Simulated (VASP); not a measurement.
Crystal: Ba3Sr.

```
Ba Sr
1.0
     0.00000    5.01282    5.01282
     5.01282    0.00000    5.01282
     5.01282    5.01282    0.00000
Ba Sr
3 1
Cartesian
  2.5064 2.5064 2.5064
  7.5192 7.5192 7.5192
  5.0128 5.0128 5.0128
  0.0000 0.0000 0.0000
```

```yaml
Program: VASP 6.6.1
Task: relaxation of volume and atoms at fixed shape
Functional: PBEsol
Potentials_or_basis: VASP PAW PBE potentials, release 64 (Ba_sv, Sr_sv)
Cutoff: 600 eV
k_mesh: 4 × 4 × 4
Occupations: fermi-dirac, width 0.1 eV
Spin: no spin polarisation
```

At the start: pressure -0.8 GPa; volume 62.98 Å³/atom.

How do energy, volume and symmetry change on relaxing?

Over 3 steps the energy falls by 15.8 meV/atom and the volume is 57.56 Å³/atom (-8.6 %); space group Fm-3m (No. 225, to 0.1 Å) before and after.

The path:
```tsv
step	energy change (eV)	largest force (eV/Å)	pressure (GPa)	volume (Å³)
1	0.0000	0.0000	-0.84	251.93
2	-0.0483	0.0000	-0.44	240.02
3	-0.0634	0.0000	-0.04	230.23
```

Final structure:
```yaml
crystal:
  lattice:
    - [0.00000, 4.86458, 4.86458]
    - [4.86458, 0.00000, 4.86458]
    - [4.86458, 4.86458, 0.00000]
  atoms:
    - { symbol: Ba, position: [0.25000, 0.25000, 0.25000] }
    - { symbol: Ba, position: [0.75000, 0.75000, 0.75000] }
    - { symbol: Ba, position: [0.50000, 0.50000, 0.50000] }
    - { symbol: Sr, position: [0.00000, 0.00000, 0.00000] }
```

Caveat: the PAW data sets were made with another functional, which shifts forces and pressure a little.

Time and hardware: the PBEsol cell relaxation behind this (4 atoms in its input) took 5.6 min of wall time on one MPI rank of virtual AMD Turin. Command: `mpirun -np 1 vasp_std > vasp.out`. The host was shared with other jobs.
